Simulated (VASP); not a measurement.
Runs of VASP 6.6.1 on SnTe. The structure is that of space group Fm-3m (No. 225), or close to it. The cells are those of the table. 

```csv
task,level,potentials or basis,cell,k mesh,cutoff (eV),smearing,gap on the mesh (eV),pressure (GPa),relaxed volume (Å³/atom)
relaxation of cell and atoms,LDA,"VASP PAW LDA potentials, release 64 (Sn_d, Te)","relaxed from a = 4.456 Å, angles 60.0°, 2 atoms",8 × 8 × 8,500,gaussian 0.02 eV,0.21,0.0,(a)
single point,r2SCAN,"VASP PAW PBE potentials, release 64 (Sn_d, Te)","a = 4.447 Å, angles 60.0°, 2 atoms",8 × 8 × 8,550,gaussian 0.02 eV,0.01,1.9,-
relaxation of cell and atoms,PBEsol,"VASP PAW PBE potentials, release 64 (Sn_d, Te)","relaxed from a = 4.456 Å, angles 60.0°, 2 atoms",8 × 8 × 8,500,gaussian 0.1 eV,0.16,0.0,(b)
single point,LDA,"VASP PAW LDA potentials, release 64 (Sn_d, Te)","a = 4.411 Å, angles 60.0°, 2 atoms",8 × 8 × 8,500,gaussian 0.02 eV,0.21,0.0,-
single point,PBEsol,"VASP PAW PBE potentials, release 64 (Sn_d, Te)","a = 4.456 Å, angles 60.0°, 2 atoms",4 × 4 × 4,500,gaussian 0.01 eV,0.14,-1.1,-
```

Alike in all rows: no spin polarisation.

Problem. Estimate the missing entries.

Solution. (a) 30.36; (b) 31.10.

Caveats: some runs use coarse meshes; semilocal functionals underestimate gaps, and a narrow one can read as zero; spin-orbit coupling is left out, which moves the levels of the heavy elements; the PAW data sets were made with another functional, which shifts forces and pressure a little (at least some runs).

A k mesh can miss the band edges, and the runs leave out spin-orbit coupling on Sn, Te.

Wall time of the runs with 2 atoms in the input: PBEsol single point, 14 s; LDA single point, 25 s; LDA cell relaxation, 26 s; PBEsol cell relaxation, 33 s; r2SCAN single point, 84 s. They ran on one MPI rank of Intel Xeon (Emerald Rapids) or Intel Xeon 8481C. Launch command: `mpirun -np 1 vasp_std > vasp.out`. This isn't a like-for-like benchmark. The hosts were shared with other jobs, which can slow a run.
